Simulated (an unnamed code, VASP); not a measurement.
NaH in VASP and in the unnamed code

```xyz
8
Lattice="2.8273 0.0000 0.0000 -1.4137 2.4486 0.0000 0.0000 0.0000 10.8352" Properties=species:S:1:pos:R:3 pbc="T T T"
Na    1.4137    0.8162    9.5041
Na    0.0000    1.6324    1.3311
Na    0.0000    1.6324    4.0865
Na    1.4137    0.8162    6.7487
H     0.0000    0.0000    0.0000
H     0.0000    0.0000    5.4176
H     1.4137    0.8162    2.7088
H     0.0000    1.6324    8.1264
```

Alike in both runs: task relaxation of cell and atoms; functional PBE; k mesh 6 × 6 × 2; occupations gaussian, width 0.1 eV; no spin polarisation.

```csv
,VASP,unnamed code
version,VASP 6.6.1,unnamed code
potentials or method,"VASP PAW PBE potentials, release 64 (Na_pv, H), cutoff 500 eV","scalar-relativistic, plane waves, PAW"
valence electrons in the cell,32,40
```

```csv
,VASP,unnamed code,unnamed code less VASP
"gap on the k mesh at the Fermi level, each at its own relaxed structure (eV)",3.58,3.57,-0.012
relaxed volume (Å³/atom),13.91,14.18,+0.274
relaxed cell length with the largest relative difference (Å),3.352,3.377,+0.0252
```

VASP's potentials hold 32 valence electrons a cell and the unnamed code's 40, so a difference there can come from the potentials and not from the codes.

The k mesh is coarse, so the values compare programs but aren't converged. Noted on VASP's run: the volume moved by over 15 %.

How long it took:

- unnamed code: 17 s of wall time on 1 thread of an Arm Neoverse V1, started by `dft run input.yaml --threads 1 --pin off --max-ram 2560MiB --backend cpu --events-out ev --progress --plain --runs-dir out`.

Each time is that of a single run on a host shared with other jobs, which can slow it. The unnamed code's time covers its whole relaxation, of 9 steps. The unnamed code was a development build.
